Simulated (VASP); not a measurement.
# ZnS (F-43m) in VASP: notebook

Runs on ZnS. Level: PBE. Tasks: single point.

Program: VASP 6.6.1. These are calculated values, not measurements. Logs are shortened: lines on timing, memory, paths and dates and some standing lists are left out, and cuts for length are marked.

## 1. The cell of the first run

Symmetry: F-43m, No. 216, cubic system. Conventional cell: a = 5.444 Å, b = 5.444 Å, c = 5.444 Å, α = 90.00°, β = 90.00°, γ = 90.00°. Zn (site symmetry -43m) has 4 S at 2.36 Å within 3.1 Å. Within 3.1 Å of S (site symmetry -43m) lie 4 Zn at 2.36 Å.

## 2. Single point, PBE

Contents of INCAR:

```
SYSTEM = ZnS
  ALGO = Normal
  EDIFF = 1E-6
  ENCUT = 500
  GGA = PE
  GGA_COMPAT = .FALSE.
  ISIF = 2
  ISMEAR = 0
  LASPH = .TRUE.
  LCHARG = .FALSE.
  LREAL = .FALSE.
  LWAVE = .FALSE.
  NBANDS = 16
  NELM = 120
  PREC = Accurate
  SIGMA = 0.02
```

Contents of KPOINTS:

```
k-points
0
G
  10 10 10
  0 0 0
```

Contents of POSCAR:

```
ZnS
1.0
    0.0000000000      2.7218243615      2.7218243615
    2.7218243615      0.0000000000      2.7218243615
    2.7218243615      2.7218243615      0.0000000000
Zn S
1 1
Direct
    0.0000000000      0.0000000000      0.0000000000
    0.2500000000      0.2500000000      0.2500000000
```

Potentials or basis: VASP PAW PBE potentials, release 64 (Zn, S).

Launch:

```console
$ cat potpaw_PBE.64/Zn/POTCAR potpaw_PBE.64/S/POTCAR > POTCAR
$ mpirun -np 1 vasp_std > vasp.out
```

OUTCAR:

```text
SYSTEM = ZnS
   EDIFF = 1E-6
   ENCUT = 500
   GGA = PE
   ISIF = 2
   ISMEAR = 0
   LASPH = .TRUE.
   LREAL = .FALSE.
   NELM = 120
   PREC = Accurate

 ion  position               nearest neighbor table
   1  0.000  0.000  0.000-   2 2.36   2 2.36   2 2.36   2 2.36
   2  0.250  0.250  0.250-   1 2.36   1 2.36   1 2.36   1 2.36

  LATTYP: Found a face centered cubic cell.
 ALAT       =     5.4436487230

  Lattice vectors:

 A1 = (   0.0000000000,   2.7218243615,   2.7218243615)
 A2 = (   2.7218243615,   0.0000000000,   2.7218243615)
 A3 = (   2.7218243615,   2.7218243615,   0.0000000000)

Analysis of symmetry for initial positions (statically):
=====================================================================
 Subroutine PRICEL returns:
 Original cell was already a primitive cell.

 Routine SETGRP: Setting up the symmetry group for a
 face centered cubic supercell.

 Subroutine GETGRP returns: Found 24 space group operations
 (whereof 24 operations were pure point group operations)
 out of a pool of 48 trial point group operations.

The static configuration has the point symmetry T_d .

Analysis of symmetry for dynamics (positions and initial velocities):
=====================================================================
 Subroutine PRICEL returns:
 Original cell was already a primitive cell.

 Routine SETGRP: Setting up the symmetry group for a
 face centered cubic supercell.

 Subroutine GETGRP returns: Found 24 space group operations
 (whereof 24 operations were pure point group operations)
 out of a pool of 48 trial point group operations.

The dynamic configuration has the point symmetry T_d .

 Subroutine INISYM returns: Found 24 space group operations
 (whereof 24 operations are pure point group operations),
 and found     1 'primitive' translations

----------------------------------------------------------------------------------------

                                     Primitive cell

  volume of cell :      40.3283

  direct lattice vectors                    reciprocal lattice vectors
     0.000000000  2.721824361  2.721824361    -0.183700318  0.183700318  0.183700318
     2.721824361  0.000000000  2.721824361     0.183700318 -0.183700318  0.183700318
     2.721824361  2.721824361  0.000000000     0.183700318  0.183700318 -0.183700318

  length of vectors
     3.849240926  3.849240926  3.849240926     0.318178284  0.318178284  0.318178284

  position of ions in fractional coordinates (direct lattice)
     0.000000000  0.000000000  0.000000000
     0.250000000  0.250000000  0.250000000

[... 77 lines left out ...]
   LREAL  =      F    real-space projection
   EDIFFG = 0.1E-04   stopping-criterion for IOM
   NSW    =      0    number of steps for IOM
   IBRION =     -1    ionic relax: 0-MD 1-quasi-New 2-CG
   NFREE  =      0    steps in history (QN), initial steepest desc. (CG)
   ISIF   =      2    stress and relaxation
   ISYM   =      2    0-nonsym 1-usesym 2-fastsym
   POTIM  = 0.5000    time-step for ionic-motion
   TEBEG  =    0.0;   TEEND  =   0.0 temperature during run
   PSTRESS=    0.0 pullay stress
   NELECT =      18.0000    total number of electrons
   NUPDOWN=      -1.0000    fix difference up-down
   EMIN   =  10.00;   EMAX   =-10.00  energy-range for DOS
   EFERMI =   0.00;   METHOD = LEGACY
   ISMEAR =     0;   SIGMA  =   0.02  broadening in eV -4-tet -1-fermi 0-gaus
   EFERMI_NEDOS =   21; number of points for ismear=-14 and -15
   IALGO  =     38    algorithm
   IMIX   =      4    mixing-type and parameters
     AMIX     =   0.40;   BMIX     =  1.00
     AMIX_MAG =   1.60;   BMIX_MAG =  1.00
  volume/ion in A,a.u.               =      20.16       136.07
  Fermi-wavevector in a.u.,A,eV,Ry     =   1.251110  2.364255 21.296883  1.565277
  Thomas-Fermi vector in A             =   2.385073
   LORBIT       =      0    0 simple, 1 ext, 2 COOP (PROOUT), +10 PAW based schemes
   GGA     = PE    functional components
   LHFCALC =     F    Hartree Fock is set to
   AEXX    =    0.0000 exact exchange contribution
   IVDW    =     0    specifies the selected vdW correction
   LEPSILON=     F    determine dielectric tensor
   LRPA    =     F    only Hartree local field effects (RPA)
 non-spin polarized calculation
 Gauss-broadening in eV      SIGMA  =   0.02
  energy-cutoff  :      500.00
  volume of cell :       40.33
 maximum number of plane-waves:      1034
   NGX = 13   NGY = 13   NGZ = 13

 number of electron      17.9999988 magnetization

 Free energy of the ion-electron system (eV)
  ---------------------------------------------------
  ext. energy  EPLUGINS =         0.00000000
  ---------------------------------------------------
  free energy    TOTEN  =        -6.85235262 eV

  energy without entropy =       -6.85235262  energy(sigma->0) =       -6.85235262

 E-fermi :   2.0472     XC(G=0):  -9.5275

 val. band max:        1.9051216083   @ k =   0.0000   0.0000   0.0000
 cond. band min:       3.9233130661   @ k =   0.0000   0.0000   0.0000
 fundamental gap:      2.0181914578
 Fermi energy:         2.0472158915

 k-point     1 :       0.0000    0.0000    0.0000
  band No.  band energies     occupation
      1     -11.0849      2.00000
      2      -4.3497      2.00000
      3      -4.3497      2.00000
      4      -4.3497      2.00000
      5      -3.8772      2.00000
      6      -3.8772      2.00000
[... 433 lines left out ...]
      3      -4.1160      2.00000
      4      -4.1063      2.00000
      5      -3.8506      2.00000
      6      -3.8235      2.00000
[... 8 lines left out ...]
     15      15.2344      0.00000
     16      17.6069      0.00000

 [... further k-points ...]

------------------------ aborting loop because EDIFF is reached ----------------------------------------

  FORCE on cell =-STRESS in cart. coord.  units (eV):
  Direction    XX          YY          ZZ          XY          YZ          ZX
  --------------------------------------------------------------------------------------
  -------------------------------------------------------------------------------------
  Total        0.0348602      0.0348602      0.0348602      0.0000000      0.0000000      0.0000000
  in kB        1.3849379      1.3849379      1.3849379      0.0000000      0.0000000      0.0000000
  external PRESSURE =       1.3849379 kB  Pullay stress =       0.0000000 kB

 VOLUME and BASIS-vectors are now :
 -----------------------------------------------------------------------------
  energy-cutoff  :      500.00
  volume of cell :       40.33
      direct lattice vectors                 reciprocal lattice vectors
     0.000000000  2.721824361  2.721824361    -0.183700318  0.183700318  0.183700318
     2.721824361  0.000000000  2.721824361     0.183700318 -0.183700318  0.183700318
     2.721824361  2.721824361  0.000000000     0.183700318  0.183700318 -0.183700318

 POSITION                                       TOTAL-FORCE (eV/Angst)
 -----------------------------------------------------------------------------------
      0.00000      0.00000      0.00000         0.000000      0.000000      0.000000
      1.36091      1.36091      1.36091        -0.000000     -0.000000     -0.000000
 -----------------------------------------------------------------------------------
    total drift:                                0.000000      0.000000      0.000000

  FREE ENERGIE OF THE ION-ELECTRON SYSTEM (eV)
  ---------------------------------------------------
  free  energy   TOTEN  =        -6.8523526245 eV

  energy  without entropy=       -6.8523526245  energy(sigma->0) =       -6.85235262
```

stdout:

```text
POSCAR found type information on POSCAR ZnS
 POSCAR found :  2 types and       2 ions
 scaLAPACK will be used
 LDA part: xc-table for (Slater+PW92), standard interpolation
 POSCAR, INCAR and KPOINTS ok, starting setup
 FFT: planning ... GRIDC
 FFT: planning ... GRID_SOFT
 FFT: planning ... GRID
 WAVECAR not read
 entering main loop
```

Run time: 22 s. Hardware: 1 thread of Intel Xeon 8481C, shared host; peak memory 0.17 GiB.

Results:

| Property | Result |
| --- | --- |
| Free energy | -6.8524 eV |
| Pressure | 0.1 GPa |
| Band gap on the k mesh | 2.02 eV |

## 3. Single point, PBE

This run uses another cell than the first one, of 19.36 Å³/atom.

Contents of INCAR:

```
PREC = Accurate
ENCUT = 500
EDIFF = 1E-6
ISMEAR = 0
SIGMA = 0.1
LREAL = False
LASPH = True
NELM = 120
ALGO = Normal
ISIF = 2
LWAVE = False
LCHARG = False
GGA = PE
NBANDS = 16
GGA_COMPAT = False
```

Contents of KPOINTS:

```
regular mesh
0
Gamma
  6 6 6
```

Contents of POSCAR:

```
ZnS
1.0
    0.0000000000      2.6850000000      2.6850000000
    2.6850000000      0.0000000000      2.6850000000
    2.6850000000      2.6850000000      0.0000000000
Zn S
1 1
Direct
    0.0000000000      0.0000000000      0.0000000000
    0.2500000000      0.2500000000      0.2500000000
```

Potentials or basis: VASP PAW PBE potentials, release 64 (Zn, S).

Launch:

```console
$ cat potpaw_PBE.64/Zn/POTCAR potpaw_PBE.64/S/POTCAR > POTCAR
$ mpirun -np 1 vasp_std > vasp.out
```

OUTCAR:

```text
PREC = Accurate
   ENCUT = 500
   EDIFF = 1E-6
   ISMEAR = 0
   LREAL = False
   LASPH = True
   NELM = 120
   ISIF = 2
   GGA = PE

 ion  position               nearest neighbor table
   1  0.000  0.000  0.000-   2 2.33   2 2.33   2 2.33   2 2.33
   2  0.250  0.250  0.250-   1 2.33   1 2.33   1 2.33   1 2.33

  LATTYP: Found a face centered cubic cell.
 ALAT       =     5.3700000000

  Lattice vectors:

 A1 = (   0.0000000000,   2.6850000000,   2.6850000000)
[... 478 lines left out ...]

------------------------ aborting loop because EDIFF is reached ----------------------------------------

  FORCE on cell =-STRESS in cart. coord.  units (eV):
  Direction    XX          YY          ZZ          XY          YZ          ZX
  --------------------------------------------------------------------------------------
  -------------------------------------------------------------------------------------
  Total        0.7971847      0.7971847      0.7971847      0.0000000      0.0000000     -0.0000000
  in kB       32.9918521     32.9918521     32.9918521      0.0000000      0.0000000     -0.0000000
  external PRESSURE =      32.9918521 kB  Pullay stress =       0.0000000 kB

 VOLUME and BASIS-vectors are now :
 -----------------------------------------------------------------------------
  energy-cutoff  :      500.00
  volume of cell :       38.71
      direct lattice vectors                 reciprocal lattice vectors
     0.000000000  2.685000000  2.685000000    -0.186219739  0.186219739  0.186219739
     2.685000000  0.000000000  2.685000000     0.186219739 -0.186219739  0.186219739
     2.685000000  2.685000000  0.000000000     0.186219739  0.186219739 -0.186219739

 POSITION                                       TOTAL-FORCE (eV/Angst)
 -----------------------------------------------------------------------------------
      0.00000      0.00000      0.00000         0.000000     -0.000000      0.000000
      1.34250      1.34250      1.34250        -0.000000      0.000000     -0.000000
 -----------------------------------------------------------------------------------
    total drift:                                0.000001      0.000001      0.000001

  FREE ENERGIE OF THE ION-ELECTRON SYSTEM (eV)
  ---------------------------------------------------
  free  energy   TOTEN  =        -6.8321775356 eV

  energy  without entropy=       -6.8321775355  energy(sigma->0) =       -6.83217754
```

stdout:

```text
POSCAR found type information on POSCAR ZnS
 POSCAR found :  2 types and       2 ions
 scaLAPACK will be used
 LDA part: xc-table for (Slater+PW92), standard interpolation
 POSCAR, INCAR and KPOINTS ok, starting setup
 FFT: planning ... GRIDC
 FFT: planning ... GRID_SOFT
 FFT: planning ... GRID
 WAVECAR not read
 entering main loop
```

Run time: 8 s. Hardware: 1 thread of Intel Xeon 8481C, shared host; peak memory 0.15 GiB.

Results:

```yaml
Free_energy: -6.8322 eV
Pressure: 3.3 GPa
Band_gap_on_the_k_mesh: 2.20 eV
```

Levels at points of the mesh, in eV from the valence-band top:
```tsv
k point	band 5	band 6	band 7	band 8	band 9	band 10	band 11	band 12	band 13	band 14
(0.00, 0.00, 0.00)	-5.90	-5.90	0.00	0.00	0.00	2.20	6.38	6.38	6.38	11.78
(0.50, 0.00, 0.00)	-5.87	-5.69	-5.42	-0.89	-0.89	3.35	6.91	6.91	8.95	12.26
(0.50, 0.50, 0.00)	-5.82	-5.67	-4.63	-2.29	-2.29	3.36	4.07	11.11	12.10	12.10
```

Caveat: the cell stands under pressure.
